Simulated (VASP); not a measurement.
# TlAgS2 (P-4m2) in VASP: further runs

The runs below take TlAgS2 through single point, with PBE.

Everything below comes from runs of VASP 6.6.1. Logs are shortened: lines on timing, memory, paths and dates and some standing lists are left out, and cuts for length are marked.

## Step 1: The cell of the first run

Symmetry: P-4m2, No. 115, tetragonal system. Conventional cell: a = 4.117 Å, b = 4.117 Å, c = 5.870 Å, α = 90.00°, β = 90.00°, γ = 90.00°. Within 3.3 Å of Ag (site symmetry -4m2) lie 4 S at 2.50 Å. Within 3.3 Å of S (site symmetry 2mm) lie 2 Ag at 2.50 Å and 2 Tl at 2.56 Å. Within 3.4 Å of Tl (site symmetry -4m2) lie 4 S at 2.56 Å.

## Step 2: Single point, PBE (24.88 Å³/atom)

File INCAR:

```
SYSTEM = TlAgS2
ALGO = Normal
EDIFF = 1E-7
ENCUT = 520
GGA = PE
ISIF = 2
ISMEAR = -1
LASPH = .TRUE.
LCHARG = .FALSE.
LREAL = .FALSE.
LWAVE = .FALSE.
NBANDS = 26
NELM = 100
PREC = Accurate
SIGMA = 0.02
```

File KPOINTS:

```
k-points
0
G
  6 6 4
  0 0 0
```

File POSCAR:

```
TlAgS2
1.0
    4.1172285864      0.0000000000      0.0000000000
    0.0000000000      4.1172285864      0.0000000000
    0.0000000000      0.0000000000      5.8703570678
Ag S Tl
1 2 1
Direct
    0.0000000000      0.0000000000      0.0000000000
    0.0000000000      0.5000000000      0.2408631356
    0.5000000000      0.0000000000      0.7591368644
    0.5000000000      0.5000000000      0.5000000000
```

Potentials or basis: VASP PAW PBE potentials, release 64 (Ag, S, Tl_d).

On the command line:

```sh
$ cat potpaw_PBE.64/Ag/POTCAR potpaw_PBE.64/S/POTCAR potpaw_PBE.64/Tl_d/POTCAR > POTCAR
$ mpirun -np 1 vasp_std > vasp.out
```

OUTCAR:

```text
SYSTEM = TlAgS2
   EDIFF = 1E-7
   ENCUT = 520
   GGA = PE
   ISIF = 2
   ISMEAR = -1
   LASPH = .TRUE.
   LREAL = .FALSE.
   NELM = 100
   PREC = Accurate

 ion  position               nearest neighbor table
   1  0.000  0.000  0.000-   2 2.50   3 2.50   2 2.50   3 2.50
   2  0.000  0.500  0.241-   1 2.50   1 2.50   4 2.56   4 2.56
   3  0.500  0.000  0.759-   1 2.50   1 2.50   4 2.56   4 2.56
   4  0.500  0.500  0.500-   2 2.56   3 2.56   3 2.56   2 2.56

  LATTYP: Found a simple tetragonal cell.
 ALAT       =     4.1172285864
 C/A-ratio  =     1.4258030480

  Lattice vectors:

 A1 = (   4.1172285864,   0.0000000000,   0.0000000000)
 A2 = (   0.0000000000,   4.1172285864,   0.0000000000)
 A3 = (   0.0000000000,   0.0000000000,   5.8703570678)

Analysis of symmetry for initial positions (statically):
=====================================================================
 Subroutine PRICEL returns:
 Original cell was already a primitive cell.

 Routine SETGRP: Setting up the symmetry group for a
 simple tetragonal supercell.

 Subroutine GETGRP returns: Found  8 space group operations
 (whereof  8 operations were pure point group operations)
 out of a pool of 16 trial point group operations.

The static configuration has the point symmetry D_2d.

Analysis of symmetry for dynamics (positions and initial velocities):
=====================================================================
 Subroutine PRICEL returns:
 Original cell was already a primitive cell.

 Routine SETGRP: Setting up the symmetry group for a
 simple tetragonal supercell.

 Subroutine GETGRP returns: Found  8 space group operations
 (whereof  8 operations were pure point group operations)
 out of a pool of 16 trial point group operations.

The dynamic configuration has the point symmetry D_2d.

 Subroutine INISYM returns: Found  8 space group operations
 (whereof  8 operations are pure point group operations),
 and found     1 'primitive' translations

----------------------------------------------------------------------------------------

                                     Primitive cell

  volume of cell :      99.5118

  direct lattice vectors                    reciprocal lattice vectors
     4.117228586  0.000000000  0.000000000     0.242881827  0.000000000  0.000000000
     0.000000000  4.117228586  0.000000000     0.000000000  0.242881827  0.000000000
     0.000000000  0.000000000  5.870357068     0.000000000  0.000000000  0.170347389

  length of vectors
     4.117228586  4.117228586  5.870357068     0.242881827  0.242881827  0.170347389

  position of ions in fractional coordinates (direct lattice)
     0.000000000  0.000000000  0.000000000
     0.000000000  0.500000000  0.240863136
     0.500000000  0.000000000  0.759136864
     0.500000000  0.500000000  0.500000000

  ion indices of the primitive-cell ions
   primitive index   ion index
                 1           1
                 2           2
                 3           3
                 4           4

----------------------------------------------------------------------------------------

 KPOINTS: k-points

Automatic generation of k-mesh.
 Grid dimensions read from file:
 generate k-points for:    6    6    4

 Generating k-lattice:

  Cartesian coordinates                     Fractional coordinates (reciprocal lattice)
     0.040480304  0.000000000  0.000000000     0.166666667  0.000000000  0.000000000
     0.000000000  0.040480304  0.000000000     0.000000000  0.166666667  0.000000000
     0.000000000  0.000000000  0.042586847     0.000000000  0.000000000  0.250000000

  Length of vectors
     0.040480304  0.040480304  0.042586847

  Shift w.r.t. Gamma in fractional coordinates (k-lattice)
     0.000000000  0.000000000  0.000000000

 Subroutine IBZKPT returns following result:
 ===========================================

 Found     30 irreducible k-points:

 Following reciprocal coordinates:
            Coordinates               Weight
  0.000000  0.000000  0.000000      1.000000
  0.166667  0.000000  0.000000      4.000000
  0.333333  0.000000  0.000000      4.000000
  0.500000  0.000000  0.000000      2.000000
  0.166667  0.166667  0.000000      4.000000
  0.333333  0.166667  0.000000      8.000000
[... 16 lines left out ...]
  0.333333  0.000000  0.500000      4.000000
  0.500000  0.000000  0.500000      2.000000
 [... further k-points ...]
   k-points           NKPTS =     30   k-points in BZ     NKDIM =     30   number of bands    NBANDS=     26
   number of dos      NEDOS =    301   number of ions     NIONS =      4
   total plane-waves  NPLWV =  49152
   dimension x,y,z NGX =    32 NGY =   32 NGZ =   48
   dimension x,y,z NGXF=    64 NGYF=   64 NGZF=   96
   ions per type =               1   2   1
   NGX,Y,Z   is equivalent  to a cutoff of  12.92, 12.92, 13.59 a.u.
   NGXF,Y,Z  is equivalent  to a cutoff of  25.84, 25.84, 27.19 a.u.
 SYSTEM =  TlAgS2
   PREC   = accura    normal or accurate (medium, high low for compatibility)
   ISTART =      0    job   : 0-new  1-cont  2-samecut
   ICHARG =      2    charge: 1-file 2-atom 10-const
   ISPIN  =      1    spin polarized calculation?
   LNONCOLLINEAR =      F non collinear calculations
   LSORBIT =      F    spin-orbit coupling
   LASPH  =      T    aspherical Exc in radial PAW
   ENCUT  =  520.0 eV  38.22 Ry    6.18 a.u.   7.66  7.66 10.91*2*pi/ulx,y,z
   NELM   =    100;   NELMIN=  2; NELMDL= -5     # of ELM steps
   EDIFF  = 0.1E-06   stopping-criterion for ELM
   LREAL  =      F    real-space projection
   EDIFFG = 0.1E-05   stopping-criterion for IOM
   NSW    =      0    number of steps for IOM
   IBRION =     -1    ionic relax: 0-MD 1-quasi-New 2-CG
   NFREE  =      0    steps in history (QN), initial steepest desc. (CG)
   ISIF   =      2    stress and relaxation
   ISYM   =      2    0-nonsym 1-usesym 2-fastsym
   POTIM  = 0.5000    time-step for ionic-motion
   TEBEG  =    0.0;   TEEND  =   0.0 temperature during run
   PSTRESS=    0.0 pullay stress
   NELECT =      36.0000    total number of electrons
   NUPDOWN=      -1.0000    fix difference up-down
   EMIN   =  10.00;   EMAX   =-10.00  energy-range for DOS
   EFERMI =   0.00;   METHOD = LEGACY
   ISMEAR =    -1;   SIGMA  =   0.02  broadening in eV -4-tet -1-fermi 0-gaus
   EFERMI_NEDOS =   21; number of points for ismear=-14 and -15
   IALGO  =     38    algorithm
   IMIX   =      4    mixing-type and parameters
     AMIX     =   0.40;   BMIX     =  1.00
     AMIX_MAG =   1.60;   BMIX_MAG =  1.00
  volume/ion in A,a.u.               =      24.88       167.88
  Fermi-wavevector in a.u.,A,eV,Ry     =   1.166498  2.204362 18.513701  1.360719
  Thomas-Fermi vector in A             =   2.303011
   LORBIT       =      0    0 simple, 1 ext, 2 COOP (PROOUT), +10 PAW based schemes
   GGA     = PE    functional components
   LHFCALC =     F    Hartree Fock is set to
   AEXX    =    0.0000 exact exchange contribution
   IVDW    =     0    specifies the selected vdW correction
   LEPSILON=     F    determine dielectric tensor
   LRPA    =     F    only Hartree local field effects (RPA)
 non-spin polarized calculation
  energy-cutoff  :      520.00
  volume of cell :       99.51
 maximum number of plane-waves:      2709
 NGX is ok and might be reduce to    32

 number of electron      35.9999996 magnetization

 Free energy of the ion-electron system (eV)
  ---------------------------------------------------
  ext. energy  EPLUGINS =         0.00000000
  ---------------------------------------------------
  free energy    TOTEN  =       -13.67929939 eV

  energy without entropy =      -13.67880168  energy(sigma->0) =      -13.67905053

 E-fermi :   4.2892     XC(G=0):  -9.2920

 val. band max:        4.2858424207   @ k =   0.0000   0.0000   0.0000
 cond. band min:       4.4594308027   @ k =   0.5000   0.0000   0.5000
 fundamental gap:      0.1735883820
 Fermi energy:         4.2891787936

 k-point     1 :       0.0000    0.0000    0.0000
  band No.  band energies     occupation
      1      -9.2300      2.00000
      2      -8.8561      2.00000
      3      -7.2632      2.00000
      4      -7.2632      2.00000
      5      -7.1246      2.00000
      6      -6.9783      2.00000
[... 18 lines left out ...]
     25      12.3696      0.00000
     26      14.4965      0.00000

 k-point     2 :       0.1667    0.0000    0.0000
  band No.  band energies     occupation
      1      -9.1684      2.00000
      2      -8.8578      2.00000
      3      -7.2603      2.00000
      4      -7.2174      2.00000
      5      -7.1006      2.00000
      6      -6.9917      2.00000
[... 18 lines left out ...]
     25      12.2249      0.00000
     26      13.4222      0.00000

 k-point     3 :       0.3333    0.0000    0.0000
  band No.  band energies     occupation
      1      -9.0396      2.00000
      2      -8.8745      2.00000
      3      -7.2544      2.00000
      4      -7.1414      2.00000
      5      -7.0184      2.00000
      6      -6.9581      2.00000
[... 18 lines left out ...]
     25      11.6230      0.00000
     26      12.4702      0.00000

 k-point     4 :       0.5000    0.0000    0.0000
  band No.  band energies     occupation
      1      -8.9547      2.00000
      2      -8.9075      2.00000
      3      -7.2514      2.00000
      4      -7.1226      2.00000
      5      -7.0317      2.00000
      6      -6.7889      2.00000
[... 18 lines left out ...]
     25      10.6532      0.00000
     26      12.1422      0.00000
[... 496 lines left out ...]
      1      -9.0249      2.00000
      2      -8.9492      2.00000
      3      -7.2617      2.00000
      4      -7.1984      2.00000
      5      -7.0978      2.00000
      6      -6.9917      2.00000
[... 18 lines left out ...]
     25      11.2255      0.00000
     26      12.1953      0.00000

 k-point    23 :       0.3333    0.0000    0.5000
  band No.  band energies     occupation
      1      -8.9844      2.00000
      2      -8.9128      2.00000
      3      -7.2566      2.00000
      4      -7.1186      2.00000
      5      -7.0187      2.00000
      6      -6.9417      2.00000
[... 18 lines left out ...]
     25      11.1455      0.00000
     26      11.6072      0.00000

 k-point    24 :       0.5000    0.0000    0.5000
  band No.  band energies     occupation
      1      -8.9670      2.00000
      2      -8.8976      2.00000
      3      -7.2539      2.00000
      4      -7.1075      2.00000
      5      -7.0322      2.00000
      6      -6.7903      2.00000
[... 18 lines left out ...]
     25      11.3527      0.00000
     26      11.6421      0.00000

 [... further k-points ...]

------------------------ aborting loop because EDIFF is reached ----------------------------------------

  FORCE on cell =-STRESS in cart. coord.  units (eV):
  Direction    XX          YY          ZZ          XY          YZ          ZX
  --------------------------------------------------------------------------------------
  -------------------------------------------------------------------------------------
  Total        2.0646555      2.0646555      2.1411373      0.0000000      0.0000000      0.0000000
  in kB       33.2417364     33.2417364     34.4731228      0.0000000      0.0000000      0.0000000
  external PRESSURE =      33.6521985 kB  Pullay stress =       0.0000000 kB

 VOLUME and BASIS-vectors are now :
 -----------------------------------------------------------------------------
  energy-cutoff  :      520.00
  volume of cell :       99.51
      direct lattice vectors                 reciprocal lattice vectors
     4.117228586  0.000000000  0.000000000     0.242881827  0.000000000  0.000000000
     0.000000000  4.117228586  0.000000000     0.000000000  0.242881827  0.000000000
     0.000000000  0.000000000  5.870357068     0.000000000  0.000000000  0.170347389

 POSITION                                       TOTAL-FORCE (eV/Angst)
 -----------------------------------------------------------------------------------
      0.00000      0.00000      0.00000         0.000000     -0.000000      0.000000
      0.00000      2.05861      1.41395         0.000000     -0.000000     -0.068778
      2.05861      0.00000      4.45640         0.000000     -0.000000      0.068778
      2.05861      2.05861      2.93518         0.000000      0.000000      0.000000
 -----------------------------------------------------------------------------------
    total drift:                                0.000000      0.000000     -0.000000

  FREE ENERGIE OF THE ION-ELECTRON SYSTEM (eV)
  ---------------------------------------------------
  free  energy   TOTEN  =       -13.6792993886 eV

  energy  without entropy=      -13.6788016813  energy(sigma->0) =      -13.67905053
```

Wall time 90 s (1 thread of Intel Xeon 8259CL, shared host); peak memory 0.26 GiB.

Results:

- Free energy: -13.6793 eV
- Pressure: 3.4 GPa
- Largest force: 0.069 eV/Å
- Band gap on the k mesh: zero (filled and empty bands touch)

Forces in eV/Å, atoms in the order of the input:
```
Ag   0.000  0.000  0.000
S    0.000  0.000 -0.069
S    0.000  0.000  0.069
Tl   0.000  0.000  0.000
```

Caveat: the cell stands under pressure; spin-orbit coupling is left out, which moves the levels of the heavy elements.

## Step 3: Single point, PBE

This run uses another cell than the first one, of 25.70 Å³/atom.

File INCAR:

```
ALGO     = Normal         # electronic algorithm
EDIFF    = 1E-6           # SCF threshold, eV
ENCUT    = 520            # plane-wave cutoff, eV
GGA      = PE             # functional
ISIF     = 2              # what is computed and relaxed
ISMEAR   = -1             # smearing method
LASPH    = True           # aspherical terms in the spheres
LCHARG   = False          # write CHGCAR
LREAL    = False          # projectors in reciprocal space
LWAVE    = False          # write WAVECAR
NBANDS   = 26             # bands
NELM     = 80             # most SCF steps
PREC     = Accurate       # precision mode
SIGMA    = 0.02           # smearing width, eV
```

File KPOINTS:

```
k-points
0
Gamma
  6 6 4
```

File POSCAR:

```
TlAgS2
1.0
    4.1384416820      0.0000000000      0.0000000000
    0.0000000000      4.1384416820      0.0000000000
    0.0000000000      0.0000000000      6.0023381176
Ag S Tl
1 2 1
Direct
    0.0000000000      0.0000000000      0.0000000000
    0.0000000000      0.5000000000      0.2445828485
    0.5000000000      0.0000000000      0.7554171515
    0.5000000000      0.5000000000      0.5000000000
```

Potentials or basis: VASP PAW PBE potentials, release 64 (Ag, S, Tl_d).

On the command line:

```sh
$ cat potpaw_PBE.64/Ag/POTCAR potpaw_PBE.64/S/POTCAR potpaw_PBE.64/Tl_d/POTCAR > POTCAR
$ mpirun -np 1 vasp_std > vasp.out
```

Wall time 83 s (1 thread of Intel Xeon 8259CL, shared host); peak memory 0.26 GiB.

It converged, with:

* Free energy: -13.7251 eV
* Pressure: 1.5 GPa
* Largest force: 0.163 eV/Å
* Band gap on the k mesh: zero (filled and empty bands touch)

Forces on the atoms (eV/Å):
```
Ag   0.000  0.000  0.000
S    0.000  0.000 -0.163
S    0.000  0.000  0.163
Tl   0.000  0.000  0.000
```

Levels at points of the mesh, in eV from the Fermi level:
| k point | band 15 | band 16 | band 17 | band 18 | band 19 | band 20 | band 21 | band 22 |
| --- | --- | --- | --- | --- | --- | --- | --- | --- |
| (0.00, 0.00, 0.00) | -2.62 | -0.54 | -0.21 | 0.00 | 0.00 | 2.83 | 3.72 | 5.44 |
| (0.50, 0.00, 0.00) | -2.64 | -1.80 | -1.62 | -0.40 | 1.30 | 4.56 | 4.85 | 5.53 |
| (0.50, 0.50, 0.00) | -2.69 | -2.06 | -2.06 | -1.59 | 1.74 | 2.91 | 2.91 | 4.71 |
| (0.00, 0.00, 0.50) | -2.07 | -2.07 | -0.63 | -0.63 | 1.26 | 2.61 | 4.45 | 4.65 |
| (0.50, 0.00, 0.50) | -1.70 | -1.31 | -0.71 | -0.37 | 0.20 | 3.06 | 5.48 | 5.58 |
| (0.50, 0.50, 0.50) | -2.48 | -2.48 | -2.19 | -1.89 | 2.07 | 4.50 | 4.50 | 5.92 |

Caveat: spin-orbit coupling is left out, which moves the levels of the heavy elements.

## Step 4: Single point, PBE (25.67 Å³/atom)

This run uses another cell than the first one, of 25.67 Å³/atom.

File INCAR:

```
ALGO = Normal
EDIFF = 1E-7
ENCUT = 520
GGA = PE
ISIF = 2
ISMEAR = -1
LASPH = T
LCHARG = F
LREAL = F
LWAVE = F
NBANDS = 26
NELM = 100
PREC = Accurate
SIGMA = 0.02
```

KPOINTS is that of step 3.

File POSCAR:

```
TlAgS2
1.0
    4.1605710197      0.0000000000      0.0000000000
    0.0000000000      4.1605710197      0.0000000000
    0.0000000000      0.0000000000      5.9321548414
Ag S Tl
1 2 1
Direct
    0.0000000000      0.0000000000      0.0000000000
    0.0000000000      0.5000000000      0.2408631356
    0.5000000000      0.0000000000      0.7591368644
    0.5000000000      0.5000000000      0.5000000000
```

On the command line:

```sh
$ cat potpaw_PBE.64/Ag/POTCAR potpaw_PBE.64/S/POTCAR potpaw_PBE.64/Tl_d/POTCAR > POTCAR
$ mpirun -np 1 vasp_std > vasp.out
```

Run time: 98 s. Hardware: 1 thread of Intel Xeon 8259CL, shared host; peak memory 0.26 GiB.

The run converged. Its results:

```yaml
Free_energy: -13.7280 eV
Pressure: 1.5 GPa
Largest_force: 0.028 eV/Å
Band_gap_on_the_k_mesh: zero (filled and empty bands touch)
```

Forces on the atoms (eV/Å):
```
Ag   0.000  0.000  0.000
S    0.000  0.000 -0.028
S    0.000  0.000  0.028
Tl   0.000  0.000  0.000
```

Stress tensor (GPa, compression positive):
```
1.46 0.00 0.00
0.00 1.46 0.00
0.00 0.00 1.54
```

Levels at points of the mesh, in eV from the Fermi level:
| k point | band 14 | band 15 | band 16 | band 17 | band 18 | band 19 | band 20 | band 21 | band 22 | band 23 |
| --- | --- | --- | --- | --- | --- | --- | --- | --- | --- | --- |
| (0.00, 0.00, 0.00) | -2.65 | -2.65 | -0.57 | -0.15 | 0.00 | 0.00 | 2.79 | 3.69 | 5.39 | 5.39 |
| (0.50, 0.00, 0.00) | -3.06 | -2.70 | -1.73 | -1.63 | -0.42 | 1.24 | 4.56 | 4.76 | 5.45 | 5.80 |
| (0.50, 0.50, 0.00) | -3.21 | -2.80 | -2.12 | -2.12 | -1.54 | 1.67 | 2.90 | 2.90 | 4.82 | 8.14 |
| (0.00, 0.00, 0.50) | -2.17 | -2.11 | -2.11 | -0.63 | -0.63 | 1.25 | 2.60 | 4.41 | 4.66 | 6.25 |
| (0.50, 0.00, 0.50) | -3.09 | -1.71 | -1.35 | -0.64 | -0.39 | 0.14 | 3.09 | 5.46 | 5.51 | 6.09 |
| (0.50, 0.50, 0.50) | -2.79 | -2.56 | -2.56 | -2.18 | -1.85 | 2.02 | 4.51 | 4.51 | 6.05 | 6.59 |

Caveat: spin-orbit coupling is left out, which moves the levels of the heavy elements.

## Step 5: The runs side by side

```tsv
cell	gap on the mesh (eV)	pressure (GPa)	largest force (eV/Å)
a = 4.117, b = 4.117, c = 5.870 Å, 4 atoms, atomic positions A	none	3.4	0.07
a = 4.138, b = 4.138, c = 6.002 Å, 4 atoms, atomic positions B	none	1.5	0.16
a = 4.161, b = 4.161, c = 5.932 Å, 4 atoms, atomic positions A	none	1.5	0.03
```

Alike in all rows: task single point; level PBE; potentials or basis VASP PAW PBE potentials, release 64 (Ag, S, Tl_d); no spin polarisation; k mesh 6 × 6 × 4; cutoff (eV) 520; smearing fermi-dirac 0.02 eV.

Caveats: spin-orbit coupling is left out, which moves the levels of the heavy elements; the cell stands under pressure (at least some runs).

Total energies depend on the potentials used, so only differences within one code and one set of settings carry meaning.

The gap in the log of VASP goes by the Fermi energy; the results here count the filled bands.